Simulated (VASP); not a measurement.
Zn2CdSe3, 6 atoms in the cell. The structure is tetragonal, space group P4/mmm (No. 123). Conventional cell: a = 5.333 Å, b = 5.333 Å, c = 9.604 Å, α = 90.00°, β = 90.00°, γ = 90.00°. Within 3.0 Å of Zn (site symmetry 4mm) lie 1 Se at 2.24 Å and 1 Cd at 2.56 Å. Within 3.4 Å of Cd (site symmetry 4/mmm) lie 2 Zn at 2.56 Å and 4 Se at 2.67 Å. Within 3.5 Å of Se (site symmetry mmm) lie 2 Cd at 2.67 Å. Se (site symmetry 4/mmm) has 2 Zn at 2.24 Å within 3.0 Å. The cell was generated, and may not be a known phase.

| Item | Value |
| --- | --- |
| Program | VASP 6.6.1 |
| Task | single point |
| Functional | PBE |
| Potentials or basis | VASP PAW PBE potentials, release 64 (Zn, Cd, Se) |
| Cutoff | 500 eV |
| k mesh | 3 × 3 × 2 |
| Occupations | gaussian, width 0.15 eV |
| Spin | no spin polarisation |
| Dipole correction | no |
| Further INCAR settings | ALGO = Normal; EDIFF = 1e-06; NBANDS = 36 |

Potentials or basis: VASP PAW PBE potentials, release 64 (Zn, Cd, Se).

Run with:

```bash
$ cat potpaw_PBE.64/Zn/POTCAR potpaw_PBE.64/Cd/POTCAR potpaw_PBE.64/Se/POTCAR > POTCAR
$ mpirun -np 1 vasp_std > vasp.out
```

Hardware: 1 thread of Intel Xeon 8481C (shared host).

Task: Estimate the wall time of this run.

Result: Wall time 68 s on 1 thread of Intel Xeon 8481C, on a shared host, peak memory 0.36 GiB. Counts: scf iterations 14, k points 6.
